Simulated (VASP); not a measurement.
# C (Cmmm) in VASP: further runs

Runs on C. Level: PBE+D3(BJ). Tasks: single point.

All numbers are computed with VASP 6.6.1; they aren't measurements. Logs are shortened: lines on timing, memory, paths and dates and some standing lists are left out, and cuts for length are marked.

## 1. The cell of the first run

The structure is orthorhombic, space group Cmmm (No. 65). The conventional cell has a = 2.424 Å, b = 4.198 Å, c = 3.512 Å, α = 90.00°, β = 90.00°, γ = 90.00°. Within 1.8 Å of C (site symmetry m2m) lie 3 C at 1.36 to 1.42 Å.

## 2. Single point, PBE+D3(BJ) (atoms displaced along a vibrational mode, the cell strained)

The input, INCAR:

```
SYSTEM = C
ALGO = Normal
EDIFF = 1E-6
ENCUT = 520
GGA = PE
ISIF = 2
ISMEAR = 0
IVDW = 12
LASPH = .True.
LCHARG = .False.
LREAL = .False.
LWAVE = .False.
NBANDS = 11
NELM = 80
PREC = Accurate
SIGMA = 0.15
```

The input, KPOINTS:

```
k-points
0
Gamma
  21 21 12
  0 0 0
```

The input, POSCAR:

```
C
1.0
    2.4235002309      0.0000000000      0.0000000000
   -1.2117501155      2.0988127660      0.0000000000
    0.0000000000      0.0000000000      3.5123178780
C
2
Direct
    0.3380183630      0.6760367259      0.0000000000
    0.6619816370      0.3239632741      0.0000000000
```

Potentials or basis: VASP PAW PBE potentials, release 64 (C).

On the command line:

```
cat potpaw_PBE.64/C/POTCAR > POTCAR
mpirun -np 1 vasp_std > vasp.out
```

OUTCAR:

```text
SYSTEM = C
   EDIFF = 1E-6
   ENCUT = 520
   GGA = PE
   ISIF = 2
   ISMEAR = 0
   IVDW = 12
   LASPH = .True.
   LREAL = .False.
   NELM = 80
   PREC = Accurate
 IVDW          = 12

 ion  position               nearest neighbor table
   1  0.338  0.676  0.000-   2 1.36   2 1.42   2 1.42
   2  0.662  0.324  0.000-   1 1.36   1 1.42   1 1.42

  LATTYP: Found a hexagonal cell.
 ALAT       =     2.4235002309
 C/A-ratio  =     1.4492748271

  Lattice vectors:

 A1 = (   2.4235002309,   0.0000000000,   0.0000000000)
 A2 = (  -1.2117501155,   2.0988127660,   0.0000000000)
 A3 = (   0.0000000000,   0.0000000000,   3.5123178780)

Analysis of symmetry for initial positions (statically):
=====================================================================
 Subroutine PRICEL returns:
 Original cell was already a primitive cell.

 Routine SETGRP: Setting up the symmetry group for a
 hexagonal supercell.

 Subroutine GETGRP returns: Found  8 space group operations
 (whereof  8 operations were pure point group operations)
 out of a pool of 24 trial point group operations.

The static configuration has the point symmetry D_2h.

Analysis of symmetry for dynamics (positions and initial velocities):
=====================================================================
 Subroutine PRICEL returns:
 Original cell was already a primitive cell.

 Routine SETGRP: Setting up the symmetry group for a
 hexagonal supercell.

 Subroutine GETGRP returns: Found  8 space group operations
 (whereof  8 operations were pure point group operations)
 out of a pool of 24 trial point group operations.

The dynamic configuration has the point symmetry D_2h.

 Subroutine INISYM returns: Found  8 space group operations
 (whereof  8 operations are pure point group operations),
 and found     1 'primitive' translations

----------------------------------------------------------------------------------------

                                     Primitive cell

  volume of cell :      17.8653

  direct lattice vectors                    reciprocal lattice vectors
     2.423500231  0.000000000  0.000000000     0.412626328  0.238229921  0.000000000
    -1.211750115  2.098812766  0.000000000     0.000000000  0.476459843  0.000000000
     0.000000000  0.000000000  3.512317878     0.000000000  0.000000000  0.284712271

  length of vectors
     2.423500231  2.423500231  3.512317878     0.476459843  0.476459843  0.284712271

  position of ions in fractional coordinates (direct lattice)
     0.338018363  0.676036726  0.000000000
     0.661981637  0.323963274  0.000000000

  ion indices of the primitive-cell ions
   primitive index   ion index
                 1           1
                 2           2

----------------------------------------------------------------------------------------

 KPOINTS: k-points

Automatic generation of k-mesh.
 Grid dimensions read from file:
 generate k-points for:   21   21   12

 Generating k-lattice:

  Cartesian coordinates                     Fractional coordinates (reciprocal lattice)
     0.019648873  0.011344282  0.000000000     0.047619048  0.000000000  0.000000000
     0.000000000  0.022688564  0.000000000     0.000000000  0.047619048  0.000000000
     0.000000000  0.000000000  0.023726023     0.000000000  0.000000000  0.083333333

  Length of vectors
     0.022688564  0.022688564  0.023726023

  Shift w.r.t. Gamma in fractional coordinates (k-lattice)
     0.000000000  0.000000000  0.000000000

 Subroutine IBZKPT returns following result:
 ===========================================

 Found    847 irreducible k-points:

 Following reciprocal coordinates:
            Coordinates               Weight
  0.000000  0.000000  0.000000      1.000000
  0.047619  0.000000  0.000000      4.000000
  0.000000  0.047619  0.000000      2.000000
  0.095238  0.000000  0.000000      4.000000
  0.000000  0.095238  0.000000      2.000000
  0.142857  0.000000  0.000000      4.000000
[... 16 lines left out ...]
 -0.095238  0.047619  0.000000      2.000000
  0.095238  0.047619  0.000000      4.000000
 [... further k-points ...]
   k-points           NKPTS =    847   k-points in BZ     NKDIM =    847   number of bands    NBANDS=     11
   number of dos      NEDOS =    301   number of ions     NIONS =      2
   total plane-waves  NPLWV =   9072
   dimension x,y,z NGX =    18 NGY =   18 NGZ =   28
   dimension x,y,z NGXF=    36 NGYF=   36 NGZF=   56
   ions per type =               2
   NGX,Y,Z   is equivalent  to a cutoff of  12.35, 12.35, 13.25 a.u.
   NGXF,Y,Z  is equivalent  to a cutoff of  24.70, 24.70, 26.51 a.u.
 SYSTEM =  C
   PREC   = accura    normal or accurate (medium, high low for compatibility)
   ISTART =      0    job   : 0-new  1-cont  2-samecut
   ICHARG =      2    charge: 1-file 2-atom 10-const
   ISPIN  =      1    spin polarized calculation?
   LNONCOLLINEAR =      F non collinear calculations
   LSORBIT =      F    spin-orbit coupling
   LASPH  =      T    aspherical Exc in radial PAW
   ENCUT  =  520.0 eV  38.22 Ry    6.18 a.u.   4.51  4.51  6.53*2*pi/ulx,y,z
   NELM   =     80;   NELMIN=  2; NELMDL= -5     # of ELM steps
   EDIFF  = 0.1E-05   stopping-criterion for ELM
   LREAL  =      F    real-space projection
[... 7 lines left out ...]
   TEBEG  =    0.0;   TEEND  =   0.0 temperature during run
   PSTRESS=    0.0 pullay stress
   NELECT =       8.0000    total number of electrons
   NUPDOWN=      -1.0000    fix difference up-down
   EMIN   =  10.00;   EMAX   =-10.00  energy-range for DOS
   EFERMI =   0.00;   METHOD = LEGACY
   ISMEAR =     0;   SIGMA  =   0.15  broadening in eV -4-tet -1-fermi 0-gaus
   EFERMI_NEDOS =   21; number of points for ismear=-14 and -15
   IALGO  =     38    algorithm
   IMIX   =      4    mixing-type and parameters
     AMIX     =   0.40;   BMIX     =  1.00
     AMIX_MAG =   1.60;   BMIX_MAG =  1.00
  volume/ion in A,a.u.               =       8.93        60.28
  Fermi-wavevector in a.u.,A,eV,Ry     =   1.252472  2.366829 21.343265  1.568686
  Thomas-Fermi vector in A             =   2.386371
   LORBIT       =      0    0 simple, 1 ext, 2 COOP (PROOUT), +10 PAW based schemes
   GGA     = PE    functional components
   LHFCALC =     F    Hartree Fock is set to
   AEXX    =    0.0000 exact exchange contribution
   IVDW    =    12    specifies the selected vdW correction
   LEPSILON=     F    determine dielectric tensor
   LRPA    =     F    only Hartree local field effects (RPA)
 non-spin polarized calculation
 Gauss-broadening in eV      SIGMA  =   0.15
  energy-cutoff  :      520.00
  volume of cell :       17.87
 maximum number of plane-waves:       494
 NGX is ok and might be reduce to    18

 number of electron       8.0000000 magnetization

 Free energy of the ion-electron system (eV)
  ---------------------------------------------------
  ext. energy  EPLUGINS =         0.00000000
  ---------------------------------------------------
  free energy    TOTEN  =       -18.32826522 eV

  energy without entropy =      -18.32787560  energy(sigma->0) =      -18.32807041

 E-fermi :   4.6029     XC(G=0): -10.0905

 val. band max:        4.5647716952   @ k =   0.3333   0.3333   0.1667
 cond. band min:       4.6308881709   @ k =   0.3333   0.3333   0.3333
 fundamental gap:      0.0661164757
 Fermi energy:         4.6028843713

 k-point     1 :       0.0000    0.0000    0.0000
  band No.  band energies     occupation
      1     -15.4260      2.00000
      2      -2.5591      2.00000
      3       0.9950      2.00000
      4       2.2221      2.00000
      5       8.3501      0.00000
      6      12.4522      0.00000
      7      14.0302      0.00000
      8      16.8475      0.00000
      9      18.1843      0.00000
     10      27.4585      0.00000
     11      28.9002      0.00000

 k-point     2 :       0.0476    0.0000    0.0000
  band No.  band energies     occupation
      1     -15.3702      2.00000
      2      -2.4947      2.00000
      3       0.8569      2.00000
      4       2.0066      2.00000
      5       8.4179      0.00000
      6      12.5398      0.00000
      7      14.2391      0.00000
      8      16.6602      0.00000
      9      18.2594      0.00000
     10      27.6298      0.00000
     11      28.8021      0.00000

 k-point     3 :       0.0000    0.0476    0.0000
  band No.  band energies     occupation
      1     -15.3707      2.00000
      2      -2.4932      2.00000
      3       0.7925      2.00000
      4       2.0764      2.00000
      5       8.4192      0.00000
      6      12.7207      0.00000
      7      14.0168      0.00000
      8      16.6432      0.00000
      9      18.2843      0.00000
     10      27.6425      0.00000
     11      28.8524      0.00000

 k-point     4 :       0.0952    0.0000    0.0000
  band No.  band energies     occupation
      1     -15.2032      2.00000
      2      -2.3020      2.00000
      3       0.4439      2.00000
      4       1.4378      2.00000
      5       8.6223      0.00000
      6      12.7297      0.00000
      7      14.8519      0.00000
      8      16.1204      0.00000
      9      18.5035      0.00000
     10      28.0866      0.00000
     11      28.4584      0.00000

 k-point     5 :       0.0000    0.0952    0.0000
  band No.  band energies     occupation
      1     -15.2051      2.00000
      2      -2.2959      2.00000
      3       0.2178      2.00000
      4       1.6848      2.00000
      5       8.6265      0.00000
      6      13.4785      0.00000
      7      13.9561      0.00000
      8      16.0580      0.00000
      9      18.5873      0.00000
     10      28.1437      0.00000
     11      28.6361      0.00000
[... 211 lines left out ...]
 k-point    21 :       0.0000    0.4762    0.0000
  band No.  band energies     occupation
      1     -10.1129      2.00000
      2      -8.9683      2.00000
      3      -1.6754      2.00000
      4       2.9145      2.00000
      5       6.6637      0.00000
      6      12.4896      0.00000
      7      15.1484      0.00000
      8      16.4597      0.00000
      9      23.9449      0.00000
     10      24.9532      0.00000
     11      29.0108      0.00000

 k-point    22 :       0.0476    0.0476    0.0000
  band No.  band energies     occupation
      1     -15.2597      2.00000
      2      -2.3631      2.00000
      3       0.4644      2.00000
      4       1.7409      2.00000
      5       8.5566      0.00000
      6      13.0081      0.00000
      7      14.2389      0.00000
      8      16.2651      0.00000
      9      18.4699      0.00000
     10      27.9701      0.00000
     11      28.6696      0.00000

 k-point    23 :      -0.0952    0.0476    0.0000
  band No.  band energies     occupation
      1     -15.2583      2.00000
      2      -2.3675      2.00000
      3       0.6527      2.00000
      4       1.5399      2.00000
      5       8.5524      0.00000
      6      12.5629      0.00000
      7      14.8014      0.00000
      8      16.3133      0.00000
      9      18.3976      0.00000
     10      27.9334      0.00000
     11      28.5142      0.00000

 k-point    24 :       0.0952    0.0476    0.0000
  band No.  band energies     occupation
      1     -15.0378      2.00000
      2      -2.1057      2.00000
      3      -0.1083      2.00000
      4       1.1090      2.00000
      5       8.8319      0.00000
      6      13.2231      0.00000
      7      14.9400      0.00000
      8      15.5699      0.00000
      9      18.8536      0.00000
     10      28.1589      0.00000
     11      28.4862      0.00000

 [... further k-points ...]

------------------------ aborting loop because EDIFF is reached ----------------------------------------

 Edisp (eV)   -0.29490

 E8    (eV) :    -0.0830

  FORCE on cell =-STRESS in cart. coord.  units (eV):
  Direction    XX          YY          ZZ          XY          YZ          ZX
  --------------------------------------------------------------------------------------
  -------------------------------------------------------------------------------------
  Total       2.09773     3.42786     0.03680    -0.00000     0.00000     0.00000
  in kB     188.12666   307.41359     3.30053    -0.00000     0.00000     0.00000
  external pressure =      166.28 kB  Pullay stress =        0.00 kB

 VOLUME and BASIS-vectors are now :
 -----------------------------------------------------------------------------
  energy-cutoff  :      520.00
  volume of cell :       17.87
      direct lattice vectors                 reciprocal lattice vectors
     2.423500231  0.000000000  0.000000000     0.412626328  0.238229921  0.000000000
    -1.211750115  2.098812766  0.000000000     0.000000000  0.476459843  0.000000000
     0.000000000  0.000000000  3.512317878     0.000000000  0.000000000  0.284712271

 POSITION                                       TOTAL-FORCE (eV/Angst)
 -----------------------------------------------------------------------------------
      0.00000      1.41887      0.00000         0.000000     -2.528266      0.000000
      1.21175      0.67994      0.00000        -0.000000      2.528266      0.000000
 -----------------------------------------------------------------------------------
    total drift:                               -0.000000      0.000000      0.000000

  FREE ENERGIE OF THE ION-ELECTRON SYSTEM (eV)
  ---------------------------------------------------
  free  energy   TOTEN  =       -18.6231610132 eV

  energy  without entropy=      -18.6227714005  energy(sigma->0) =      -18.62296621
```

Run time: 65 s. Hardware: 1 thread of Intel Xeon Platinum 8559C (Emerald Rapids), shared host; peak memory 0.24 GiB.

Results:

```yaml
Free_energy: -18.6232 eV
Pressure: 16.6 GPa
Largest_force: 2.528 eV/Å
Band_gap_on_the_k_mesh: zero (bands 4 and 5 overlap by 0.43 eV)
Dispersion_energy_per_atom: -0.147 eV
```

Forces on the atoms (eV/Å):
```
C    0.000 -2.528  0.000
C    0.000  2.528  0.000
```

Caveat: the cell differs from its parent crystal (atoms displaced along a vibrational mode, the cell strained); the stress differs along the axes, from 0 to 31 GPa; forces of over 1 eV/Å act on the atoms, so gaps and moduli don't describe the material at rest.

(Continued in part 2 of 2.)

The gap in the log of VASP goes by the Fermi energy; the results here count the filled bands.